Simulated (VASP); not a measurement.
Write the native input for VASP 6.6.1 that does the following.

```
Task                   : single point
Functional             : PBEsol
Potentials or basis    : VASP PAW PBE potentials, release 64 (Li_sv, O)
Cutoff                 : 750 eV
k mesh                 : 8 × 8 × 8
Occupations            : gaussian, width 0.05 eV
Spin                   : no spin polarisation
Dipole correction      : no
Further INCAR settings : ALGO = Normal; EDIFF = 1e-06; NBANDS = 13
```

The structure of Li2O lies in POSCAR:

```
Li2O
1.0
    0.0000000000      2.3095000000      2.3095000000
    2.3095000000      0.0000000000      2.3095000000
    2.3095000000      2.3095000000      0.0000000000
Li O
2 1
Direct
    0.2500000000      0.2500000000      0.2500000000
    0.7500000000      0.7500000000      0.7500000000
   -0.0324745616     -0.0324745616      0.0324745616
```

This cell differs from its parent crystal: all O atoms moved -0.150 Å, as atom 3 along Cartesian [0 0 1].

The input as run:

INCAR

```
SYSTEM = Li2O
  PREC = Accurate
  ENCUT = 750
  EDIFF = 1E-6
  ISMEAR = 0
  SIGMA = 0.05
  LREAL = .False.
  LASPH = .True.
  NELM = 120
  ALGO = Normal
  ISIF = 2
  LWAVE = .False.
  LCHARG = .False.
  GGA = PS
  NBANDS = 13
  GGA_COMPAT = .False.
```

KPOINTS

```
regular mesh
0
Gamma
  8 8 8
  0 0 0
```

Potentials or basis: VASP PAW PBE potentials, release 64 (Li_sv, O).

Run with:

```console
$ cat potpaw_PBE.64/Li_sv/POTCAR potpaw_PBE.64/O/POTCAR > POTCAR
$ mpirun -np 1 vasp_std > vasp.out
```

Results of the run:

* Pressure: -0.8 GPa
* Largest force: 0.754 eV/Å
* Band gap on the k mesh: 4.76 eV (least direct gap 5.10 eV)

Caveat: the cell differs from its parent crystal (all O atoms moved -0.150 Å, as atom 3 along Cartesian [0 0 1]); the PAW data sets were made with another functional, which shifts forces and pressure a little.

Run time: 55 s on 1 thread of Intel Xeon 8259CL, on a shared host, peak memory 0.14 GiB.
